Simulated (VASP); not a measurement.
# ScAlN2 (P3m1) in VASP: notebook, part 2 of 2

VASP 6.6.1. Earlier steps stand in the parts before.

### 4 Single point, PBE

Contents of INCAR:

```
PREC = Accurate
ENCUT = 600
EDIFF = 1E-6
ISMEAR = 0
SIGMA = 0.01
LREAL = F
LASPH = T
NELM = 120
ALGO = Normal
ISIF = 2
LWAVE = F
LCHARG = T
GGA = PE
LELF = T
LVHAR = T
NBANDS = 20
GGA_COMPAT = F
```

Contents of KPOINTS:

```
regular mesh
0
Gamma
  6 6 2
```

Contents of POSCAR:

```
ScAlN2
1.0
    3.3222976074      0.0000000000      0.0000000000
   -1.6611488037      2.8771941269      0.0000000000
    0.0000000000      0.0000000000      5.1666431235
Al Sc N
1 1 2
Direct
    0.3333333333      0.6666666667     -0.0010057897
    0.6666666667      0.3333333333      0.4856997081
    0.3333333333      0.6666666667      0.3620601101
    0.6666666667      0.3333333333      0.9032459716
```

Potentials or basis: VASP PAW PBE potentials, release 64 (Al, Sc_sv, N).

On the command line:

```sh
$ cat potpaw_PBE.64/Al/POTCAR potpaw_PBE.64/Sc_sv/POTCAR potpaw_PBE.64/N/POTCAR > POTCAR
$ mpirun -np 1 vasp_std > vasp.out
```

OUTCAR:

```text
PREC = Accurate
   ENCUT = 600
   EDIFF = 1E-6
   ISMEAR = 0
   LREAL = F
   LASPH = T
   NELM = 120
   ISIF = 2
   GGA = PE

 ion  position               nearest neighbor table
   1  0.333  0.667  0.999-   3 1.88   4 1.98   4 1.98   4 1.98   2 3.16   2 3.16   2 3.16   2 3.27
                             2 3.27   2 3.27
   2  0.667  0.333  0.486-   3 2.02   3 2.02   3 2.02   4 2.16   1 3.16   1 3.16   1 3.16   1 3.27
                             1 3.27   1 3.27
   3  0.333  0.667  0.362-   1 1.88   2 2.02   2 2.02   2 2.02
   4  0.667  0.333  0.903-   1 1.98   1 1.98   1 1.98   2 2.16
[... 512 lines left out ...]
  --------------------------------------------------------------------------------------
  -------------------------------------------------------------------------------------
  Total        0.9118997      0.9118997      1.1223666      0.0000000      0.0000000      0.0000000
  in kB       29.5829494     29.5829494     36.4107108      0.0000000      0.0000000      0.0000000
  external PRESSURE =      31.8588698 kB  Pullay stress =       0.0000000 kB

 VOLUME and BASIS-vectors are now :
 -----------------------------------------------------------------------------
  energy-cutoff  :      600.00
  volume of cell :       49.39
      direct lattice vectors                 reciprocal lattice vectors
     3.322297607  0.000000000  0.000000000     0.300996515  0.173780419  0.000000000
    -1.661148804  2.877194127  0.000000000     0.000000000  0.347560837  0.000000000
     0.000000000  0.000000000  5.166643124     0.000000000  0.000000000  0.193549269

 POSITION                                       TOTAL-FORCE (eV/Angst)
 -----------------------------------------------------------------------------------
     -0.00000      1.91813      5.16145        -0.000000      0.000000     -0.136267
      1.66115      0.95906      2.50944         0.000000      0.000000      0.145700
     -0.00000      1.91813      1.87064         0.000000     -0.000000      0.003573
      1.66115      0.95906      4.66675        -0.000000      0.000000     -0.013005
 -----------------------------------------------------------------------------------
    total drift:                               -0.000000      0.000000     -0.000537

  FREE ENERGIE OF THE ION-ELECTRON SYSTEM (eV)
  ---------------------------------------------------
  free  energy   TOTEN  =       -32.3575298508 eV

  energy  without entropy=      -32.3575298508  energy(sigma->0) =      -32.35752985
```

OSZICAR:

```text
N       E                     dE             d eps       ncg     rms          rms(c)
DAV:   1     0.264655526732E+03    0.26466E+03   -0.12902E+04   560   0.135E+03
DAV:   2    -0.852797478861E+01   -0.27318E+03   -0.26414E+03   568   0.405E+02
DAV:   3    -0.387932522100E+02   -0.30265E+02   -0.29519E+02   808   0.127E+02
DAV:   4    -0.399959618011E+02   -0.12027E+01   -0.11994E+01   832   0.278E+01
DAV:   5    -0.400071279491E+02   -0.11166E-01   -0.11161E-01   752   0.228E+00    0.191E+01
DAV:   6    -0.324092216056E+02    0.75979E+01   -0.34307E+01   924   0.493E+01    0.732E+00
DAV:   7    -0.323952194385E+02    0.14002E-01   -0.17346E+00   844   0.124E+01    0.529E+00
DAV:   8    -0.323605750313E+02    0.34644E-01   -0.20640E-01   892   0.502E+00    0.561E-01
DAV:   9    -0.323581927193E+02    0.23823E-02   -0.10233E-02   884   0.115E+00    0.460E-01
DAV:  10    -0.323576723103E+02    0.52041E-03   -0.12673E-02   876   0.109E+00    0.175E-01
DAV:  11    -0.323575517248E+02    0.12059E-03   -0.78956E-04   772   0.217E-01    0.740E-02
DAV:  12    -0.323575272971E+02    0.24428E-04   -0.23703E-04   896   0.162E-01    0.111E-02
DAV:  13    -0.323575293205E+02   -0.20233E-05   -0.11407E-05   780   0.303E-02    0.411E-03
DAV:  14    -0.323575298508E+02   -0.53027E-06   -0.84015E-07   488   0.102E-02
   1 F= -.32357530E+02 E0= -.32357530E+02  d E =-.107824E-75
```

stdout:

```text
POSCAR found type information on POSCAR AlScN
 POSCAR found :  3 types and       4 ions
 scaLAPACK will be used
 LDA part: xc-table for (Slater+PW92), standard interpolation
 POSCAR, INCAR and KPOINTS ok, starting setup
 FFT: planning ... GRIDC
 FFT: planning ... GRID_SOFT
 FFT: planning ... GRID
 WAVECAR not read
 entering main loop
```

It took 16 s on 1 thread of AMD EPYC 7R13 (Zen 3), shared host; peak memory 0.15 GiB.

Results:

- Free energy: -32.3575 eV
- Pressure: 3.2 GPa
- Largest force: 0.146 eV/Å
- Band gap on the k mesh: 3.19 eV

Forces in eV/Å, atoms in the order of the input:
```
Al   0.000  0.000 -0.136
Sc   0.000  0.000  0.146
N    0.000  0.000  0.004
N    0.000  0.000 -0.013
```

Caveat: the k points lie up to 0.61 Å⁻¹ apart.

### 5 Single point, PBEsol

Contents of INCAR:

```
ALGO = Normal
EDIFF = 1E-6
ENCUT = 600
GGA = PS
GGA_COMPAT = False
ISIF = 2
ISMEAR = 0
LASPH = True
LCHARG = False
LREAL = False
LWAVE = False
NBANDS = 20
NELM = 120
PREC = Accurate
SIGMA = 0.01
```

Contents of KPOINTS:

```
k-points
0
Gamma
  6 6 2
```

POSCAR is that of step 4.

On the command line:

```sh
$ cat potpaw_PBE.64/Al/POTCAR potpaw_PBE.64/Sc_sv/POTCAR potpaw_PBE.64/N/POTCAR > POTCAR
$ mpirun -np 1 vasp_std > vasp.out
```

Run time: 14 s. Hardware: 1 thread of AMD EPYC 7R13 (Zen 3), shared host; peak memory 0.15 GiB.

Results (log left out):

| Item | Value |
| --- | --- |
| Free energy | -33.9365 eV |
| Pressure | -0.8 GPa |
| Largest force | 0.151 eV/Å |
| Band gap on the k mesh | 3.13 eV |

Forces on the atoms (eV/Å):
```
Al   0.000  0.000 -0.151
Sc   0.000  0.000  0.105
N    0.000  0.000  0.102
N    0.000  0.000 -0.057
```

Stress tensor (GPa, compression positive):
```
-0.97  0.00  0.00
 0.00 -0.97  0.00
 0.00  0.00 -0.43
```

Levels at points of the mesh, in eV from the valence-band top:
```tsv
k point	band 10	band 11	band 12	band 13	band 14	band 15
(0.00, 0.00, 0.00)	-0.59	-0.59	-0.32	3.22	4.98	4.98
(0.50, 0.00, 0.00)	-1.49	-0.55	-0.26	3.59	4.83	5.54
(0.00, 0.00, 0.50)	-1.45	-0.59	-0.59	4.82	5.33	5.33
(0.50, 0.00, 0.50)	-1.72	-0.27	-0.23	3.70	4.72	5.55
```

Caveat: the k points lie up to 0.61 Å⁻¹ apart; the PAW data sets were made with another functional, which shifts forces and pressure a little.

### 6 Overview

```tsv
level	potentials or basis	k mesh	gap on the mesh (eV)	pressure (GPa)	largest force (eV/Å)
LDA	VASP PAW LDA potentials, release 64 (Al, Sc_sv, N)	3 × 3 × 2	3.05	-4.4	0.18
PBE	VASP PAW PBE potentials, release 64 (Al, Sc_sv, N)	6 × 6 × 2	3.19	3.2	0.15
PBEsol	VASP PAW PBE potentials, release 64 (Al, Sc_sv, N)	6 × 6 × 2	3.13	-0.8	0.15
```

Alike in all rows: task single point; no spin polarisation; cell as given; cutoff (eV) 600; smearing gaussian 0.01 eV.

Caveats: all runs use coarse meshes; an odd mesh through Γ misses points on the zone boundary, where band edges can lie (at least some runs); the PAW data sets were made with another functional, which shifts forces and pressure a little (at least some runs).

Total energies depend on the potentials used, so only differences within one code and one set of settings carry meaning.
